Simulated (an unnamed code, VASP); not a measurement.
## Rh2C3 in VASP and in the unnamed code

Contents of INCAR:

```
PREC = Accurate ; ENCUT = 520
EDIFF = 1E-7 ; ISMEAR = 0
SIGMA = 0.1 ; LREAL = False
LASPH = True ; NELM = 100
ALGO = Normal ; ISIF = 2
LWAVE = False ; LCHARG = False
GGA = PE ; NBANDS = 29
```

File KPOINTS:

```
regular mesh
0
Gamma
  6 6 6
```

POSCAR

```
Rh2C3
1.0
    1.4510619630      0.8377710149      6.7264082576
   -1.4510619630      0.8377710149      6.7264082576
    0.0000000000     -1.6755420298      6.7264082576
Rh C
2 3
Direct
    0.4000000000      0.4000000000      0.4000000000
    0.6000000000      0.6000000000      0.6000000000
    0.0000000000      0.0000000000      0.0000000000
    0.2095000000      0.2095000000      0.2095000000
    0.7905000000      0.7905000000      0.7905000000
```

Input for the unnamed code:

```yaml
crystal:
  lattice:
    - [1.451061963, 0.8377710149, 6.7264082576]
    - [-1.451061963, 0.8377710149, 6.7264082576]
    - [0.0, -1.6755420298, 6.7264082576]
  atoms:
    - { symbol: Rh, position: [0.4, 0.4, 0.4] }
    - { symbol: Rh, position: [0.6, 0.6, 0.6] }
    - { symbol: C, position: [0.0, 0.0, 0.0] }
    - { symbol: C, position: [0.2095, 0.2095, 0.2095] }
    - { symbol: C, position: [0.7905, 0.7905, 0.7905] }
basis:
  ecutwfc: 420
kpoints:
  mp_grid: { grid: [6, 6, 6] }
hamiltonian:
  xc: pbe
scf:
  occupations: { method: gaussian, width: 0.1 }
  lower_state_search: "off"
output:
  forces: true
  stress: true
  eigenvalues: true
```

Alike in both runs: task single point; functional PBE; k mesh 6 × 6 × 6; occupations gaussian, width 0.1 eV; no spin polarisation.

|  | VASP | unnamed code |
| --- | --- | --- |
| version | VASP 6.6.1 | unnamed code |
| potentials or method | VASP PAW PBE potentials, release 64 (Rh_pv, C) | scalar-relativistic, plane waves, PAW |
| plane-wave cutoff (eV) | 520 | 420 |
| valence electrons in the cell | 42 | 46 |

```tsv
	VASP	unnamed code	unnamed code less VASP
gap on the k mesh at the Fermi level (eV)	none	none	-
pressure (GPa)	13.2	13.1	-0.12
traceless stress, the component that is largest in VASP (GPa)	6.72	6.74	+0.015
rms of the force components (eV/Å)	0.474	0.471	-0.0037
```

Atom by atom the forces differ by 0.005 eV/Å (rms over components). A gap of «none» marks a metal or a gap that the smearing closes. VASP's potentials hold 42 valence electrons a cell and the unnamed code's 46, so a difference there can come from the potentials and not from the codes.

The k mesh is coarse, so the values compare programs but aren't converged.

Cost of the runs:

- unnamed code: 1.2 s of wall time on 1 thread of an Intel Xeon 6975P-C (Granite Rapids), started by `dft run input.yaml --threads 1 --pin off --max-ram 2560MiB --backend cpu --events-out ev --progress --plain --runs-dir out`.

Each time is that of a single run on a host shared with other jobs, which can slow it. A run may also have computed things that aren't shown. The unnamed code was a development build. These times show the scale of the cost.
